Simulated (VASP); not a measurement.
**Br: single point with PBEsol+D4**

The system is Br.

```
Br
1.0
    -1.27125    1.65756    3.36902
     1.27125   -1.65756    3.36902
     1.27125    1.65756   -3.36902
Br
1
Direct
  0.00000 0.00000 0.00000
```

```json
{"Program": "VASP 6.6.1", "Task": "single point", "Functional": "PBEsol", "Dispersion": "D4", "Potentials or basis": "VASP PAW PBE potentials, release 64 (Br)", "Cutoff": "520 eV", "k mesh": "13 × 13 × 13", "Occupations": "fermi-dirac, width 0.05 eV", "Spin": "no spin polarisation", "Dipole correction": "no", "Further INCAR settings": "ALGO = Normal; EDIFF = 1e-07; NBANDS = 10"}
```

The pressure is 0.0 GPa, the band gap on the k mesh is zero (an odd number of electrons rules out a gap without spin polarisation) and the dispersion energy per atom is -0.161 eV.

Stress tensor (GPa, compression positive):
```
 0.13  0.00  0.00
 0.00  0.01  0.00
 0.00  0.00 -0.03
```

Levels at points of the mesh, in eV from the Fermi level:
```csv
k point,band 1,band 2,band 3,band 4,band 5,band 6,band 7
"(0.00, 0.00, 0.00)",-16.20,-1.78,-0.99,4.12,5.37,9.39,12.18
```

It took 47 s on 1 thread of Intel(R) Xeon(R) 6975P-C (Granite Rapids) (shared host), peak memory 0.23 GiB.

Caveat: the PAW data sets were made with another functional, which shifts forces and pressure a little; an odd number of electrons without spin polarisation forces a metal; a magnetic or distorted state may lie lower.
